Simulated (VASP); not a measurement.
# Ta3H in VASP: relaxation of the atoms with PBE

Aim: the relaxation of the atoms of Ta3H with PBE.

Program: VASP 6.6.1. These are calculated values, not measurements. Logs are shortened: lines on timing, memory, paths and dates and some standing lists are left out, and cuts for length are marked.

## Step 1: The cell of the first run

The cell holds a slab with vacuum, 4 atoms: a = 2.874 Å, b = 2.874 Å, c = 20.027 Å, α = 90.00°, β = 90.00°, γ = 109.47°.

## Step 2: Relaxation of the atoms, PBE

INCAR reads:

```
SYSTEM = Ta3H
ALGO = Fast ; DIPOL = 0.5 0.5 0.363
EDIFF = 1E-6 ; EDIFFG = -0.025
ENCUT = 520 ; GGA = PE
IBRION = 2 ; IDIPOL = 3
ISIF = 2 ; ISMEAR = 0
LASPH = .True. ; LCHARG = .False.
LDIPOL = .True. ; LREAL = .False.
LWAVE = .False. ; NELM = 80
NSW = 36 ; PREC = Accurate
SIGMA = 0.1
```

KPOINTS reads:

```
k-points
0
Gamma
  10 10 1
  0 0 0
```

POSCAR reads:

```
Ta3H
1.0
    2.8743098521      0.0000000000      0.0000000000
   -0.9581032840      2.7099253168      0.0000000000
    0.0000000000      0.0000000000     20.0266897122
Ta H
3 1
Selective dynamics
Direct
    0.5000000000      0.5000000000      0.1997334586  F F F
    0.0000000000      0.0000000000      0.3127671377  F F F
    0.5000000000      0.5000000000      0.4257663066  F F F
    0.5000000000      0.6666666667      0.5131217265  F F T
```

Potentials or basis: VASP PAW PBE potentials, release 64 (Ta_pv, H).

The run is started by

```console
cat potpaw_PBE.64/Ta_pv/POTCAR potpaw_PBE.64/H/POTCAR > POTCAR
mpirun -np 1 vasp_std > vasp.out
```

OUTCAR:

```text
SYSTEM = Ta3H
   EDIFF = 1E-6
   EDIFFG = -0.025
   ENCUT = 520
   GGA = PE
   IBRION = 2
   ISIF = 2
   ISMEAR = 0
   LASPH = .True.
   LREAL = .False.
   NELM = 80
   NSW = 36
   PREC = Accurate

 ion  position               nearest neighbor table
   1  0.500  0.500  0.200-   2 2.81   2 2.81   2 3.26   2 3.26
   2  0.000  0.000  0.313-   3 2.81   3 2.81   1 2.81   1 2.81   3 3.26   3 3.26   1 3.26   1 3.26

   3  0.500  0.500  0.426-   4 1.81   2 2.81   2 2.81   2 3.26   2 3.26
   4  0.500  0.667  0.513-   3 1.81

  LATTYP: Found a base centered orthorhombic cell.
 ALAT       =     3.3189671337
 B/A-ratio  =     1.4142135624
 C/A-ratio  =     6.0340126629

  Lattice vectors:

 A1 = (   2.8743098521,   0.0000000000,   0.0000000000)
 A2 = (  -0.9581032840,   2.7099253168,   0.0000000000)
 A3 = (   0.0000000000,   0.0000000000,  20.0266897122)

Analysis of symmetry for initial positions (statically):
=====================================================================
 Subroutine PRICEL returns:
 Original cell was already a primitive cell.

 Routine SETGRP: Setting up the symmetry group for a
 base centered orthorhombic supercell.

 Subroutine GETGRP returns: Found  1 space group operations
 (whereof  1 operations were pure point group operations)
 out of a pool of  8 trial point group operations.

The static configuration has the point symmetry C_1 .

Analysis of symmetry for dynamics (positions and initial velocities):
=====================================================================
 Subroutine PRICEL returns:
 Original cell was already a primitive cell.

 Routine SETGRP: Setting up the symmetry group for a
 base centered orthorhombic supercell.

 Subroutine GETGRP returns: Found  1 space group operations
 (whereof  1 operations were pure point group operations)
 out of a pool of  8 trial point group operations.

The dynamic configuration has the point symmetry C_1 .

Analysis of constrained symmetry for selective dynamics:
=====================================================================
 Subroutine PRICEL returns:
 Original cell was already a primitive cell.

 Routine SETGRP: Setting up the symmetry group for a
 base centered orthorhombic supercell.

 Subroutine GETGRP returns: Found  1 space group operations
 (whereof  1 operations were pure point group operations)
 out of a pool of  8 trial point group operations.

The constrained configuration has the point symmetry C_1 .

 Subroutine INISYM returns: Found  1 space group operations
 (whereof  1 operations are pure point group operations),
 and found     1 'primitive' translations

----------------------------------------------------------------------------------------

                                     Primitive cell

  volume of cell :     155.9912

  direct lattice vectors                    reciprocal lattice vectors
     2.874309852  0.000000000  0.000000000     0.347909603  0.123004620  0.000000000
    -0.958103284  2.709925317  0.000000000     0.000000000  0.369013859  0.000000000
     0.000000000  0.000000000 20.026689712     0.000000000  0.000000000  0.049933365

  length of vectors
     2.874309852  2.874309852 20.026689712     0.369013859  0.369013859  0.049933365

  position of ions in fractional coordinates (direct lattice)
     0.500000000  0.500000000  0.199733459
     0.000000000  0.000000000  0.312767138
     0.500000000  0.500000000  0.425766307
     0.500000000  0.666666667  0.513121727

  ion indices of the primitive-cell ions
   primitive index   ion index
                 1           1
                 2           2
                 3           3
                 4           4

----------------------------------------------------------------------------------------

 KPOINTS: k-points

Automatic generation of k-mesh.
 Grid dimensions read from file:
 generate k-points for:   10   10    1

 Generating k-lattice:

  Cartesian coordinates                     Fractional coordinates (reciprocal lattice)
     0.034790960  0.012300462  0.000000000     0.100000000  0.000000000  0.000000000
     0.000000000  0.036901386  0.000000000     0.000000000  0.100000000  0.000000000
     0.000000000  0.000000000  0.049933365     0.000000000  0.000000000  1.000000000

  Length of vectors
     0.036901386  0.036901386  0.049933365

  Shift w.r.t. Gamma in fractional coordinates (k-lattice)
     0.000000000  0.000000000  0.000000000

 Subroutine IBZKPT returns following result:
 ===========================================

 Found     52 irreducible k-points:

 Following reciprocal coordinates:
            Coordinates               Weight
  0.000000  0.000000  0.000000      1.000000
  0.100000  0.000000  0.000000      2.000000
  0.000000  0.100000  0.000000      2.000000
  0.200000  0.000000  0.000000      2.000000
  0.000000  0.200000  0.000000      2.000000
  0.300000 -0.000000  0.000000      2.000000
[... 16 lines left out ...]
 -0.300000  0.100000  0.000000      2.000000
  0.100000 -0.300000  0.000000      2.000000
 [... further k-points ...]
   k-points           NKPTS =     52   k-points in BZ     NKDIM =     52   number of bands    NBANDS=     21
   number of dos      NEDOS =    301   number of ions     NIONS =      4
   total plane-waves  NPLWV =  86400
   dimension x,y,z NGX =    24 NGY =   24 NGZ =  150
   dimension x,y,z NGXF=    48 NGYF=   48 NGZF=  300
   ions per type =               3   1
   NGX,Y,Z   is equivalent  to a cutoff of  13.88, 13.88, 12.45 a.u.
   NGXF,Y,Z  is equivalent  to a cutoff of  27.76, 27.76, 24.90 a.u.
 SYSTEM =  Ta3H
   PREC   = accura    normal or accurate (medium, high low for compatibility)
   ISTART =      0    job   : 0-new  1-cont  2-samecut
   ICHARG =      2    charge: 1-file 2-atom 10-const
   ISPIN  =      1    spin polarized calculation?
   LNONCOLLINEAR =      F non collinear calculations
   LSORBIT =      F    spin-orbit coupling
   LASPH  =      T    aspherical Exc in radial PAW
   ENCUT  =  520.0 eV  38.22 Ry    6.18 a.u.   5.34  5.34 37.24*2*pi/ulx,y,z
   NELM   =     80;   NELMIN=  2; NELMDL= -5     # of ELM steps
   EDIFF  = 0.1E-05   stopping-criterion for ELM
   LREAL  =      F    real-space projection
   EDIFFG = -.3E-01   stopping-criterion for IOM
   NSW    =     36    number of steps for IOM
   IBRION =      2    ionic relax: 0-MD 1-quasi-New 2-CG
   NFREE  =      1    steps in history (QN), initial steepest desc. (CG)
   ISIF   =      2    stress and relaxation
   ISYM   =      2    0-nonsym 1-usesym 2-fastsym
   POTIM  = 0.5000    time-step for ionic-motion
   TEBEG  =    0.0;   TEEND  =   0.0 temperature during run
   PSTRESS=    0.0 pullay stress
   NELECT =      34.0000    total number of electrons
   NUPDOWN=      -1.0000    fix difference up-down
   EMIN   =  10.00;   EMAX   =-10.00  energy-range for DOS
   EFERMI =   0.00;   METHOD = LEGACY
   ISMEAR =     0;   SIGMA  =   0.10  broadening in eV -4-tet -1-fermi 0-gaus
   EFERMI_NEDOS =   21; number of points for ismear=-14 and -15
   IALGO  =     68    algorithm
   IMIX   =      4    mixing-type and parameters
     AMIX     =   0.40;   BMIX     =  1.00
     AMIX_MAG =   1.60;   BMIX_MAG =  1.00
  volume/ion in A,a.u.               =      39.00       263.17
  Fermi-wavevector in a.u.,A,eV,Ry     =   0.985223  1.861801 13.206684  0.970664
  Thomas-Fermi vector in A             =   2.116514
   LORBIT       =      0    0 simple, 1 ext, 2 COOP (PROOUT), +10 PAW based schemes
   GGA     = PE    functional components
   LHFCALC =     F    Hartree Fock is set to
   AEXX    =    0.0000 exact exchange contribution
   IVDW    =     0    specifies the selected vdW correction
   LEPSILON=     F    determine dielectric tensor
   LRPA    =     F    only Hartree local field effects (RPA)
 conjugate gradient relaxation of ions
 non-spin polarized calculation
 RMM-DIIS sequential band-by-band and
 Gauss-broadening in eV      SIGMA  =   0.10
  energy-cutoff  :      520.00
  volume of cell :      155.99
 maximum number of plane-waves:      4238
 NGX is ok and might be reduce to    24

 dipolmoment           0.000000      0.000000     -0.349479 electrons x Angstroem

 number of electron      33.9999996 magnetization

 dipolmoment           0.000000      0.000000      0.059663 electrons x Angstroem

 Free energy of the ion-electron system (eV)
  ---------------------------------------------------
  ext. energy  EPLUGINS =         0.00000000
  ---------------------------------------------------
  free energy    TOTEN  =       -36.29103753 eV

  energy without entropy =      -36.27169895  energy(sigma->0) =      -36.28136824

 E-fermi :  -1.4059     XC(G=0):  -5.6002

 val. band max:       -1.4146434872   @ k =   0.2000   0.3000   0.0000
 cond. band min:      -1.3992711311   @ k =   0.4000   0.1000   0.0000
 fundamental gap:      0.0153723561
 Fermi energy:        -1.4058997738

 k-point     1 :       0.0000    0.0000    0.0000
  band No.  band energies     occupation
      1     -35.8660      2.00000
      2     -35.5472      2.00000
      3     -35.2013      2.00000
      4     -35.1046      2.00000
      5     -34.9325      2.00000
      6     -34.9130      2.00000
[... 13 lines left out ...]
     20      -0.3409      0.00000
     21       1.9075      0.00000

 k-point     2 :       0.1000    0.0000    0.0000
  band No.  band energies     occupation
      1     -35.8427      2.00000
      2     -35.5554      2.00000
      3     -35.2446      2.00000
      4     -35.1669      2.00000
      5     -34.9670      2.00000
      6     -34.9517      2.00000
[... 13 lines left out ...]
     20      -0.3185      0.00000
     21       1.5891      0.00000
[... 487 lines left out ...]
      5     -35.1675      2.00000
      6     -35.0858      2.00000
[... 13 lines left out ...]
     20       0.4365      0.00000
     21       1.2561      0.00000

 k-point    24 :       0.1000   -0.3000    0.0000
  band No.  band energies     occupation
      1     -35.7586      2.00000
      2     -35.6190      2.00000
      3     -35.5441      2.00000
      4     -35.4855      2.00000
      5     -35.1784      2.00000
      6     -35.0996      2.00000
[... 13 lines left out ...]
     20       0.4680      0.00000
     21       1.2316      0.00000

 [... further k-points ...]

------------------------ aborting loop because EDIFF is reached ----------------------------------------

 vacuum level on the upper side and lower side of the slab       (xc-potential included)         0.472        -0.888

  FORCE on cell =-STRESS in cart. coord.  units (eV):
  Direction    XX          YY          ZZ          XY          YZ          ZX
  --------------------------------------------------------------------------------------
  -------------------------------------------------------------------------------------
  Total       -2.2233280     -1.6138927      1.0499606      0.3852453      1.4103826     -0.7915757
  in kB      -22.8356846    -16.5762066     10.7840902      3.9568342     14.4859652     -8.1302324
  external PRESSURE =      -9.5426003 kB  Pullay stress =       0.0000000 kB

 VOLUME and BASIS-vectors are now :
 -----------------------------------------------------------------------------
  energy-cutoff  :      520.00
  volume of cell :      155.99
      direct lattice vectors                 reciprocal lattice vectors
     2.874309852  0.000000000  0.000000000     0.347909603  0.123004620  0.000000000
    -0.958103284  2.709925317  0.000000000     0.000000000  0.369013859  0.000000000
     0.000000000  0.000000000 20.026689712     0.000000000  0.000000000  0.049933365

 POSITION                                       TOTAL-FORCE (eV/Angst)
 -----------------------------------------------------------------------------------
      0.95810      1.35496      4.00000         0.001636      0.014843      0.114476
      0.00000      0.00000      6.26369         0.137546     -0.120823     -0.718850
      0.95810      1.35496      8.52669         0.131121     -0.582418      0.622937
      0.79842      1.80662     10.27613        -0.270303      0.688398     -0.018564
 -----------------------------------------------------------------------------------
    total drift:                                0.000020     -0.000005      0.000713

  FREE ENERGIE OF THE ION-ELECTRON SYSTEM (eV)
  ---------------------------------------------------
  free  energy   TOTEN  =       -36.2910375262 eV

  energy  without entropy=      -36.2716989472  energy(sigma->0) =      -36.28136824

 reached required accuracy - stopping structural energy minimisation

 vacuum level on the upper side and lower side of the slab         4.586         3.153
```

Run time: 8 min. Hardware: 1 thread of Oxide Virtual Turin-like, shared host; peak memory 0.33 GiB.

Results:

```
Free energy            : -36.2910 eV
Band gap on the k mesh : zero (bands 17 and 18 overlap by 1.58 eV)
```

Final structure:
```
Ta H
1.0
     2.87431    0.00000    0.00000
    -0.95810    2.70993    0.00000
     0.00000    0.00000   20.02669
Ta H
3 1
Cartesian
  0.9581 1.3550 4.0000
  0.0000 0.0000 6.2637
  0.9581 1.3550 8.5267
  0.7984 1.8066 10.2761
```

Caveat: the relaxation stopped at its first step, so nothing moved; spin-orbit coupling is left out, which moves the levels of the heavy elements.
